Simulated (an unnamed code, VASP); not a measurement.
# ZnSe: VASP beside the unnamed code

File INCAR:

```
SYSTEM = ZnSe
PREC = Accurate
ENCUT = 500
EDIFF = 1E-6
ISMEAR = 0
SIGMA = 0.01
LREAL = .False.
LASPH = .True.
NELM = 120
ALGO = Normal
ISIF = 2
LWAVE = .False.
LCHARG = .False.
GGA = PE
NBANDS = 16
GGA_COMPAT = .False.
```

The input KPOINTS:

```
regular mesh
0
Gamma
  9 9 9
  0 0 0
```

The input POSCAR:

```
ZnSe
1.0
    0.0468278286      2.9003465265      2.9003465265
    2.9003465265      0.0468278286      2.9003465265
    2.9003465265      2.9003465265      0.0468278286
Zn Se
1 1
Direct
    0.0012118169      0.0012118169      0.0012118169
    0.2487881831      0.2487881831      0.2487881831
```

Input for the unnamed code:

```yaml
crystal:
  lattice:
    - [0.0468278286, 2.9003465265, 2.9003465265]
    - [2.9003465265, 0.0468278286, 2.9003465265]
    - [2.9003465265, 2.9003465265, 0.0468278286]
  atoms:
    - { symbol: Zn, position: [0.0012118169, 0.0012118169, 0.0012118169] }
    - { symbol: Se, position: [0.2487881831, 0.2487881831, 0.2487881831] }
basis:
  ecutwfc: 420
kpoints:
  mp_grid: { grid: [9, 9, 9] }
  band_path:
    path:
      - [0.0, 0.0, 0.0]
      - [0.0, 0.0, 0.0]
      - [0.5, 0.5, 0.0]
      - [0.0, 0.5, 0.5]
      - [0.5, 0.5, 0.5]
      - [0.0, 0.0, 0.5]
      - [0.0064478145, 0.0064478145, 0.0064478145]
      - [-0.0064478145, -0.0064478145, -0.0064478145]
      - [0.0064478145, 0.0064478145, 0.0064478145]
      - [-0.0064478145, -0.0064478145, -0.0064478145]
    npoints: 1
hamiltonian:
  xc: pbe
scf:
  occupations: { method: fixed }
  n_extra_bands: 5
output:
  forces: true
  stress: true
  eigenvalues: true
```

Alike in both runs: task single point; functional PBE; k mesh 9 × 9 × 9; no spin polarisation.

```csv
,VASP,unnamed code
version,VASP 6.6.1,unnamed code
potentials or method,"VASP PAW PBE potentials, release 64 (Zn, Se), cutoff 500 eV","scalar-relativistic, plane waves, PAW"
occupations,"gaussian, width 0.01 eV",fixed
valence electrons in the cell,18,28
```

The unnamed code gave:

| Quantity | Value |
| --- | --- |
| gap on the k mesh at the Fermi level (eV) | 1.06 |
| least direct gap on the mesh (eV) | 1.06 |
| pressure (GPa) | -0.6 |
| traceless stress, the component that is largest in VASP (GPa) | -0.60 |

What did VASP give for the same quantities?

gap on the k mesh at the Fermi level (eV): 1.06; least direct gap on the mesh (eV): 1.06; pressure (GPa): -0.4; traceless stress, the component that is largest in VASP (GPa): -0.61.

VASP's potentials hold 18 valence electrons a cell and the unnamed code's 28, so a difference there can come from the potentials and not from the codes.

Cost of the runs:

- unnamed code: 1.7 s of wall time on 4 threads of an Intel Xeon Platinum 8488C (Sapphire Rapids), started by `dft run input.yaml --threads 4 --pin off --max-ram 8192MiB --backend cpu --events-out ev --progress --plain --runs-dir out`.

Each run was timed once on a shared host, so it is rough. A run may also have computed things that aren't shown. The unnamed code was a development build.
